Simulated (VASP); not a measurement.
# ZnO: single point with PBE

Crystal: ZnO.

```
Zn O
1.0
     3.24931    0.00000    0.00000
    -1.62465    2.81399    0.00000
     0.00000    0.00000    5.20571
Zn O
2 2
Direct
  0.33333 0.66667 0.50000
  0.66667 0.33333 0.00000
  0.66667 0.33333 0.37901
  0.33333 0.66667 0.87901
```

```
Program                : VASP 6.6.1
Task                   : single point
Functional             : PBE
Potentials or basis    : VASP PAW PBE potentials, release 64 (Zn, O)
Cutoff                 : 600 eV
k mesh                 : 8 × 8 × 5
Occupations            : gaussian, width 0.01 eV
Spin                   : no spin polarisation
Dipole correction      : no
Further INCAR settings : ALGO = Normal; EDIFF = 1e-06; NBANDS = 26
```

```json
{"Pressure": "5.8 GPa", "Largest force": "0.074 eV/Å", "Band gap on the k mesh": "0.79 eV"}
```

Forces in eV/Å, atoms in the order of the input:
```
Zn   0.000  0.000 -0.074
Zn   0.000  0.000 -0.074
O    0.000  0.000  0.074
O    0.000  0.000  0.074
```

Stress tensor (GPa, compression positive):
```
5.24 0.00 0.00
0.00 5.24 0.00
0.00 0.00 6.99
```

Levels at points of the mesh, in eV from the valence-band top:
| k point | band 15 | band 16 | band 17 | band 18 | band 19 | band 20 | band 21 | band 22 |
| --- | --- | --- | --- | --- | --- | --- | --- | --- |
| (0.00, 0.00, 0.00) | -0.81 | -0.07 | 0.00 | 0.00 | 0.79 | 5.21 | 8.26 | 12.85 |
| (0.50, 0.00, 0.00) | -2.82 | -2.28 | -1.28 | -0.83 | 5.77 | 6.86 | 7.62 | 8.48 |

Wall time 41 s on 1 thread of Intel(R) Xeon(R) Platinum 8375C CPU @ 2.90GHz (Ice Lake), on a shared host, peak memory 0.19 GiB.

Caveat: the cell stands under pressure; semilocal functionals underestimate gaps, and a narrow one can read as zero. Expect the measured gap to be larger: semilocal functionals such as PBE lack the derivative discontinuity.
